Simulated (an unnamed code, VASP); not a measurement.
## One calculation of Zn4SeS3, two programs

```
CELL_PARAMETERS angstrom
5.57019 0.00000 0.00000
0.00000 5.57019 0.00000
0.00000 0.00000 5.57019
ATOMIC_POSITIONS crystal
Zn 0.74361 0.74361 0.74361
Zn 0.74361 0.25639 0.25639
Zn 0.25639 0.74361 0.25639
Zn 0.25639 0.25639 0.74361
Se 0.00000 0.00000 0.00000
S 0.50000 0.50000 0.00000
S 0.50000 0.00000 0.50000
S 0.00000 0.50000 0.50000
```

Alike in both runs: functional PBE; k mesh 6 × 6 × 6; occupations gaussian, width 0.02 eV; no spin polarisation.

The unnamed code relaxed the structure, and its values are those at the end. VASP's run is a single point on that final structure, the one shown.

```csv
,VASP,unnamed code
version,VASP 6.6.1,unnamed code
potentials or method,"VASP PAW PBE potentials, release 64 (Zn, Se, S)","scalar-relativistic, plane waves, PAW"
plane-wave cutoff (eV),520,420
valence electrons in the cell,72,82
```

VASP gave:

| Quantity | Value |
| --- | --- |
| gap on the k mesh at the Fermi level (eV) | 1.61 |
| least direct gap on the mesh (eV) | 1.61 |
| pressure (GPa) | -1.7 |
| rms of the force components (eV/Å) | 0.004 |

Problem. Estimate the unnamed code's values.

Solution. gap on the k mesh at the Fermi level (eV): 1.61; least direct gap on the mesh (eV): 1.61; pressure (GPa): -1.8; rms of the force components (eV/Å): 0.005.

VASP's potentials hold 72 valence electrons a cell and the unnamed code's 82, so a difference there can come from the potentials and not from the codes. The unnamed code's warnings: stress scf threshold loose.

Time and hardware:

|  | unnamed code | VASP |
| --- | --- | --- |
| wall time | 8.8 s | not given |
| run on | 4 threads | 1 core |
| processor | Arm Neoverse V2 | Intel Xeon Platinum 8559C (Emerald Rapids) |
| launch command | `dft run input.yaml --threads 4 --pin off --max-ram 8192MiB --backend cpu --events-out ev --progress --plain --runs-dir out` | `mpirun -np 1 vasp_std > vasp.out` |

Each run was timed once on a shared host, so it is rough. The unnamed code's time covers its whole relaxation, of 2 steps. The unnamed code was a development build. These times show the scale of the cost.
